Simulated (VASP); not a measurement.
# SiMo3 (Pm-3n) in VASP: further runs, part 2 of 3

VASP 6.6.1.

## Step 3: Single point, r2SCAN

This run uses another cell than the first one, of 14.56 Å³/atom.

The input, POSCAR:

```
SiMo3
1.0
    4.8841114417      0.0000000000      0.0000000000
    0.0000000000      4.8841114417      0.0000000000
    0.0000000000      0.0000000000      4.8841114417
Si Mo
2 6
Direct
    0.0000000000      0.0000000000      0.0000000000
    0.5000000000      0.5000000000      0.5000000000
    0.2500000000      0.0000000000      0.5000000000
    0.5000000000      0.7500000000      0.0000000000
    0.7500000000      0.0000000000      0.5000000000
    0.5000000000      0.2500000000      0.0000000000
    0.0000000000      0.5000000000      0.7500000000
    0.0000000000      0.5000000000      0.2500000000
```

The input, INCAR.step1:

```
SYSTEM = SiMo3
PREC = Accurate
ENCUT = 520
ISMEAR = -1
SIGMA = 0.1
LREAL = .FALSE.
LASPH = .TRUE.
NELM = 100
NBANDS = 56
GGA = PE
ALGO = Normal
EDIFF = 1E-4
LWAVE = .TRUE.
LCHARG = .FALSE.
```

The input, INCAR.step2:

```
SYSTEM = SiMo3
PREC = Accurate
ENCUT = 520
EDIFF = 1E-6
ISMEAR = -1
SIGMA = 0.1
LREAL = .FALSE.
LASPH = .TRUE.
NELM = 100
ALGO = Normal
ISIF = 2
LWAVE = .FALSE.
LCHARG = .TRUE.
METAGGA = R2SCAN
LMIXTAU = .TRUE.
LELF = .TRUE.
LVHAR = .TRUE.
NBANDS = 56
ISTART = 1
```

The input, KPOINTS:

```
Automatic mesh
0
G
  7 7 7
  0 0 0
```

Potentials or basis: VASP PAW PBE potentials, release 64 (Si, Mo_sv).

Launch:

```
$ cat potpaw_PBE.64/Si/POTCAR potpaw_PBE.64/Mo_sv/POTCAR > POTCAR
$ cp INCAR.step1 INCAR
$ mpirun -np 1 vasp_std > vasp.out
$ cp INCAR.step2 INCAR
$ mpirun -np 1 vasp_std > vasp.out
```

OUTCAR:

```text
SYSTEM = SiMo3
   PREC = Accurate
   ENCUT = 520
   EDIFF = 1E-6
   ISMEAR = -1
   LREAL = .FALSE.
   LASPH = .TRUE.
   NELM = 100
   ISIF = 2
   METAGGA = R2SCAN
   ISTART = 1

 ion  position               nearest neighbor table
   1  0.000  0.000  0.000-   3 2.73   4 2.73   5 2.73   6 2.73   7 2.73   8 2.73   3 2.73   5 2.73
                             7 2.73   8 2.73   4 2.73   6 2.73
   2  0.500  0.500  0.500-   3 2.73   4 2.73   5 2.73   6 2.73   7 2.73   8 2.73   4 2.73   6 2.73
                             3 2.73   5 2.73   7 2.73   8 2.73
   3  0.250  0.000  0.500-   5 2.44   5 2.44   1 2.73   1 2.73   2 2.73   2 2.73   8 2.99   4 2.99
                             4 2.99   6 2.99   6 2.99   7 2.99   8 2.99   7 2.99
   4  0.500  0.750  0.000-   6 2.44   6 2.44   1 2.73   2 2.73   2 2.73   1 2.73   8 2.99   5 2.99
                             3 2.99   5 2.99   3 2.99   7 2.99   7 2.99   8 2.99
   5  0.750  0.000  0.500-   3 2.44   3 2.44   1 2.73   1 2.73   2 2.73   2 2.73   8 2.99   4 2.99
                             4 2.99   6 2.99   6 2.99   7 2.99   8 2.99   7 2.99
   6  0.500  0.250  0.000-   4 2.44   4 2.44   1 2.73   2 2.73   2 2.73   1 2.73   8 2.99   3 2.99
                             3 2.99   5 2.99   5 2.99   7 2.99   7 2.99   8 2.99
   7  0.000  0.500  0.750-   8 2.44   8 2.44   1 2.73   2 2.73   1 2.73   2 2.73   3 2.99   4 2.99
                             5 2.99   3 2.99   5 2.99   6 2.99   4 2.99   6 2.99
   8  0.000  0.500  0.250-   7 2.44   7 2.44   1 2.73   2 2.73   1 2.73   2 2.73   3 2.99   4 2.99
                             5 2.99   3 2.99   5 2.99   6 2.99   4 2.99   6 2.99

  LATTYP: Found a simple cubic cell.
 ALAT       =     4.8841114417

  Lattice vectors:

 A1 = (   4.8841114417,   0.0000000000,   0.0000000000)
 A2 = (   0.0000000000,   4.8841114417,   0.0000000000)
 A3 = (   0.0000000000,   0.0000000000,   4.8841114417)

Analysis of symmetry for initial positions (statically):
=====================================================================
 Subroutine PRICEL returns:
 Original cell was already a primitive cell.

 Routine SETGRP: Setting up the symmetry group for a
 simple cubic supercell.

 Subroutine GETGRP returns: Found 48 space group operations
 (whereof 24 operations were pure point group operations)
 out of a pool of 48 trial point group operations.

The static configuration has the point symmetry T_h .
 The point group associated with its full space group is O_h .

Analysis of symmetry for dynamics (positions and initial velocities):
=====================================================================
 Subroutine PRICEL returns:
 Original cell was already a primitive cell.

 Routine SETGRP: Setting up the symmetry group for a
 simple cubic supercell.

 Subroutine GETGRP returns: Found 48 space group operations
 (whereof 24 operations were pure point group operations)
 out of a pool of 48 trial point group operations.

The dynamic configuration has the point symmetry T_h .
 The point group associated with its full space group is O_h .

 Subroutine INISYM returns: Found 48 space group operations
 (whereof 24 operations are pure point group operations),
 and found     1 'primitive' translations

----------------------------------------------------------------------------------------

                                     Primitive cell

  volume of cell :     116.5083

  direct lattice vectors                    reciprocal lattice vectors
     4.884111442  0.000000000  0.000000000     0.204745533  0.000000000  0.000000000
     0.000000000  4.884111442  0.000000000     0.000000000  0.204745533  0.000000000
     0.000000000  0.000000000  4.884111442     0.000000000  0.000000000  0.204745533

  length of vectors
[... 75 lines left out ...]
   dimension x,y,z NGXF=    72 NGYF=   72 NGZF=   72
   ions per type =               2   6
   NGX,Y,Z   is equivalent  to a cutoff of  12.25, 12.25, 12.25 a.u.
   NGXF,Y,Z  is equivalent  to a cutoff of  24.51, 24.51, 24.51 a.u.
 SYSTEM =  SiMo3
   PREC   = accura    normal or accurate (medium, high low for compatibility)
   ISTART =      1    job   : 0-new  1-cont  2-samecut
   ICHARG =      0    charge: 1-file 2-atom 10-const
   ISPIN  =      1    spin polarized calculation?
   LNONCOLLINEAR =      F non collinear calculations
   LSORBIT =      F    spin-orbit coupling
   LASPH  =      T    aspherical Exc in radial PAW
   ENCUT  =  520.0 eV  38.22 Ry    6.18 a.u.   9.08  9.08  9.08*2*pi/ulx,y,z
   NELM   =    100;   NELMIN=  2; NELMDL=  0     # of ELM steps
   EDIFF  = 0.1E-05   stopping-criterion for ELM
   LREAL  =      F    real-space projection
   EDIFFG = 0.1E-04   stopping-criterion for IOM
   NSW    =      0    number of steps for IOM
   IBRION =     -1    ionic relax: 0-MD 1-quasi-New 2-CG
   NFREE  =      0    steps in history (QN), initial steepest desc. (CG)
   ISIF   =      2    stress and relaxation
   ISYM   =      2    0-nonsym 1-usesym 2-fastsym
   POTIM  = 0.5000    time-step for ionic-motion
   TEBEG  =    0.0;   TEEND  =   0.0 temperature during run
   PSTRESS=    0.0 pullay stress
   NELECT =      92.0000    total number of electrons
   NUPDOWN=      -1.0000    fix difference up-down
   EMIN   =  10.00;   EMAX   =-10.00  energy-range for DOS
   EFERMI =   0.00;   METHOD = LEGACY
   ISMEAR =    -1;   SIGMA  =   0.10  broadening in eV -4-tet -1-fermi 0-gaus
   EFERMI_NEDOS =   21; number of points for ismear=-14 and -15
   IALGO  =     38    algorithm
   IMIX   =      4    mixing-type and parameters
     AMIX     =   0.40;   BMIX     =  1.00
     AMIX_MAG =   1.60;   BMIX_MAG =  1.00
  volume/ion in A,a.u.               =      14.56        98.28
  Fermi-wavevector in a.u.,A,eV,Ry     =   1.513161  2.859460 31.152674  2.289657
  Thomas-Fermi vector in A             =   2.622989
   LORBIT       =      0    0 simple, 1 ext, 2 COOP (PROOUT), +10 PAW based schemes
   METAGGA = R2SCAN    functional components
   LHFCALC =     F    Hartree Fock is set to
   AEXX    =    0.0000 exact exchange contribution
   IVDW    =     0    specifies the selected vdW correction
   LEPSILON=     F    determine dielectric tensor
   LRPA    =     F    only Hartree local field effects (RPA)
 non-spin polarized calculation
  energy-cutoff  :      520.00
  volume of cell :      116.51
 maximum number of plane-waves:      3145
   NGX = 19   NGY = 19   NGZ = 19

 number of electron      91.9999981 magnetization

 Free energy of the ion-electron system (eV)
  ---------------------------------------------------
  ext. energy  EPLUGINS =         0.00000000
  ---------------------------------------------------
  free energy    TOTEN  =      -176.67590979 eV

  energy without entropy =     -176.56289461  energy(sigma->0) =     -176.61940220

 E-fermi :  12.8209     XC(G=0): -14.2815

 val. band max:       12.8130137697   @ k =   0.4286   0.2857   0.1429
 cond. band min:      12.8440953948   @ k =   0.4286   0.1429   0.1429
 fundamental gap:      0.0310816252
 Fermi energy:        12.8208797341

 k-point     1 :       0.0000    0.0000    0.0000
  band No.  band energies     occupation
      1     -50.4490      2.00000
      2     -50.3181      2.00000
      3     -50.3181      2.00000
      4     -49.9540      2.00000
      5     -49.9540      2.00000
      6     -49.9540      2.00000
[... 1169 lines left out ...]
     55      14.5709      0.00000
     56      14.9468      0.00000

------------------------ aborting loop because EDIFF is reached ----------------------------------------

  FORCE on cell =-STRESS in cart. coord.  units (eV):
  Direction    XX          YY          ZZ          XY          YZ          ZX
  --------------------------------------------------------------------------------------
  -------------------------------------------------------------------------------------
  Total        0.6661281      0.6661281      0.6661281     -0.0000000      0.0000000      0.0000000
  in kB        9.1603408      9.1603408      9.1603408     -0.0000000      0.0000000      0.0000000
  external PRESSURE =       9.1603408 kB  Pullay stress =       0.0000000 kB

 VOLUME and BASIS-vectors are now :
 -----------------------------------------------------------------------------
  energy-cutoff  :      520.00
  volume of cell :      116.51
      direct lattice vectors                 reciprocal lattice vectors
     4.884111442  0.000000000  0.000000000     0.204745533  0.000000000  0.000000000
     0.000000000  4.884111442  0.000000000     0.000000000  0.204745533  0.000000000
     0.000000000  0.000000000  4.884111442     0.000000000  0.000000000  0.204745533

 POSITION                                       TOTAL-FORCE (eV/Angst)
 -----------------------------------------------------------------------------------
      0.00000      0.00000      0.00000         0.000000     -0.000000      0.000000
      2.44206      2.44206      2.44206         0.000000     -0.000000      0.000000
      1.22103      0.00000      2.44206         0.000000     -0.000000      0.000000
      2.44206      3.66308      0.00000         0.000000     -0.000000     -0.000000
      3.66308      0.00000      2.44206        -0.000000      0.000000     -0.000000
      2.44206      1.22103      0.00000        -0.000000     -0.000000      0.000000
      0.00000      2.44206      3.66308        -0.000000      0.000000      0.000000
      0.00000      2.44206      1.22103         0.000000     -0.000000     -0.000000
 -----------------------------------------------------------------------------------
    total drift:                                0.000000      0.000000     -0.000000

  FREE ENERGIE OF THE ION-ELECTRON SYSTEM (eV)
  ---------------------------------------------------
  free  energy   TOTEN  =      -176.6759097902 eV

  energy  without entropy=     -176.5628946096  energy(sigma->0) =     -176.61940220
```

Wall time 3 min (1 thread of Intel Xeon 6975P-C (Granite Rapids), shared host); peak memory 0.27 GiB.

Results:

```
Free energy            : -176.6759 eV
Pressure               : 0.9 GPa
Band gap on the k mesh : zero (bands 46 and 47 overlap by 2.16 eV)
```

Caveat: the PAW data sets were made with another functional, which shifts forces and pressure a little.

## Step 4: Single point, r2SCAN

This run uses another cell than the first one, of 14.56 Å³/atom.

POSCAR, as its differences from that of step 3:

```diff
@@ -2,5 +2,5 @@
 1.0
-    4.8841114417      0.0000000000      0.0000000000
-    0.0000000000      4.8841114417      0.0000000000
-    0.0000000000      0.0000000000      4.8841114417
+    4.8841114400      0.0000000000      0.0000000000
+    0.0000000000      4.8841114400      0.0000000000
+    0.0000000000      0.0000000000      4.8841114400
 Si Mo
```

The input, INCAR.step1:

```
PREC     = Accurate       # precision mode
ENCUT    = 520            # plane-wave cutoff, eV
ISMEAR   = -1             # smearing method
SIGMA    = 0.1            # smearing width, eV
LREAL    = False          # projectors in reciprocal space
LASPH    = True           # aspherical terms in the spheres
NELM     = 60             # most SCF steps
NBANDS   = 56             # bands
GGA      = PE             # functional
ALGO     = Normal         # electronic algorithm
EDIFF    = 1E-4           # SCF threshold, eV
LWAVE    = True           # write WAVECAR
LCHARG   = False          # write CHGCAR
```

The input, INCAR.step2:

```
PREC     = Accurate       # precision mode
ENCUT    = 520            # plane-wave cutoff, eV
EDIFF    = 1E-6           # SCF threshold, eV
ISMEAR   = -1             # smearing method
SIGMA    = 0.1            # smearing width, eV
LREAL    = False          # projectors in reciprocal space
LASPH    = True           # aspherical terms in the spheres
NELM     = 60             # most SCF steps
ALGO     = Normal         # electronic algorithm
ISIF     = 2              # what is computed and relaxed
LWAVE    = False          # write WAVECAR
LCHARG   = False          # write CHGCAR
METAGGA  = R2SCAN         # meta-GGA
LMIXTAU  = True         
NBANDS   = 56             # bands
ISTART   = 1
```

The input, KPOINTS:

```
Automatic mesh
0
Gamma
  7 7 7
```

Launch:

```
$ cat potpaw_PBE.64/Si/POTCAR potpaw_PBE.64/Mo_sv/POTCAR > POTCAR
$ cp INCAR.step1 INCAR
$ mpirun -np 1 vasp_std > vasp.out
$ cp INCAR.step2 INCAR
$ mpirun -np 1 vasp_std > vasp.out
```

Run time: 3.2 min. Hardware: 1 thread of Intel Xeon 6975P-C (Granite Rapids), shared host; peak memory 0.27 GiB.

Results (log left out):

```
Free energy            : -176.6759 eV
Pressure               : 0.9 GPa
Band gap on the k mesh : zero (bands 46 and 47 overlap by 2.16 eV)
```

Levels at points of the mesh, in eV from the Fermi level:
```csv
k point,band 42,band 43,band 44,band 45,band 46,band 47,band 48,band 49
"(0.00, 0.00, 0.00)",-2.32,-1.68,-1.68,1.35,1.35,1.35,2.36,2.50
```

Caveat: the PAW data sets were made with another functional, which shifts forces and pressure a little.

(Part 2 of 3 ends here.)

The gap in the log of VASP goes by the Fermi energy; the results here count the filled bands.